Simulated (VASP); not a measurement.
# ZnS: single point with r2SCAN+U

ZnS:

```
Zn S
1.0
     1.90307    1.09874    9.35195
    -1.90307    1.09874    9.35195
     0.00000   -2.19748    9.35195
Zn S
3 3
Direct
  0.99997 0.99997 0.99997
  0.22227 0.22227 0.22227
  0.44461 0.44461 0.44461
  0.08327 0.08327 0.08327
  0.52784 0.52784 0.52784
  0.30536 0.30536 0.30536
```

* Program: VASP 6.6.1
* Task: single point
* Functional: r2SCAN
* Potentials or basis: VASP PAW PBE potentials, release 64 (Zn, S)
* Cutoff: 550 eV
* k mesh: 6 × 6 × 6
* Occupations: gaussian, width 0.01 eV
* Spin: no spin polarisation
* Hubbard terms: Zn d U = 3.0 eV
* Dipole correction: no
* Further INCAR settings: ALGO = Normal; EDIFF = 1e-06; NBANDS = 36

```
Pressure               : -0.8 GPa
Largest force          : 0.020 eV/Å
Band gap on the k mesh : 2.98 eV
```

Forces in eV/Å, atoms in the order of the input:
```
Zn   0.000  0.000  0.010
Zn   0.000  0.000 -0.011
Zn   0.000  0.000 -0.020
S    0.000  0.000  0.005
S    0.000  0.000  0.003
S    0.000  0.000  0.013
```

Levels at points of the mesh, in eV from the valence-band top:
```csv
k point,band 24,band 25,band 26,band 27,band 28,band 29,band 30,band 31
"(0.00, 0.00, 0.00)",-0.66,-0.05,0.00,0.00,2.98,4.05,4.21,7.03
"(0.50, 0.00, 0.00)",-1.89,-1.88,-1.27,-0.85,3.87,4.46,4.65,5.47
"(0.50, 0.50, 0.00)",-1.85,-1.24,-1.23,-1.23,3.91,4.15,4.89,5.50
"(0.50, 0.50, 0.50)",-0.24,-0.24,-0.23,-0.23,3.88,4.05,4.20,6.96
```

Eigenvalues of the final occupation matrices:
```
    site  spin  trace               eigenvalues
site 1 d     1   4.95  0.98 0.98 0.99 0.99 0.99
site 1 d     2   4.95  0.98 0.98 0.99 0.99 0.99
site 2 d     1   4.95  0.98 0.98 0.99 0.99 0.99
site 2 d     2   4.95  0.98 0.98 0.99 0.99 0.99
site 3 d     1   4.95  0.98 0.98 0.99 0.99 0.99
site 3 d     2   4.95  0.98 0.98 0.99 0.99 0.99
```

Wall time 79 min on 1 thread of AMD EPYC 7R43 64-Core Processor (Zen 3), with other jobs on the host, peak memory 1.1 GiB.

Caveat: the PAW data sets were made with another functional, which shifts forces and pressure a little. A k mesh can miss the band edges.
